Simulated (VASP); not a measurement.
Crystal: NbC.

```
CELL_PARAMETERS angstrom
0.00000 2.25405 2.25405
2.25405 0.00000 2.25405
2.25405 2.25405 0.00000
ATOMIC_POSITIONS crystal
Nb 0.00000 0.00000 0.00000
C 0.50000 0.50000 0.50000
```

Base run:

```yaml
Program: VASP 6.6.1
Functional: PBE
Potentials_or_basis: VASP PAW PBE potentials, release 64 (Nb_sv, C)
Cutoff: 600 eV
k_mesh: 10 × 10 × 10
Occupations: gaussian, width 0.1 eV
Spin: no spin polarisation
```

Its results: band gap on the k mesh zero (an odd number of electrons rules out a gap without spin polarisation); pressure -5.2 GPa.

Task: The run is repeated on the same cell with these changes: k mesh from 10 × 10 × 10 to 8 × 8 × 8; occupations from gaussian, width 0.1 eV to tetrahedron. What comes out?

Result: Band gap on the k mesh zero (an odd number of electrons rules out a gap without spin polarisation); pressure -4.3 GPa.

Caveats: the cell stands under tension; an odd number of electrons without spin polarisation forces a metal; a magnetic or distorted state may lie lower; tetrahedron occupations give inexact forces and stress in metals (at least some runs).

Time and hardware: of two timed runs behind this (PBE single point; inputs of 2 atoms), the shorter took 30 s of wall time and the longer 46 s, on one MPI rank of Intel Xeon 8259CL. Launch command: `mpirun -np 1 vasp_std > vasp.out`. The hosts were shared, so the times are rough.
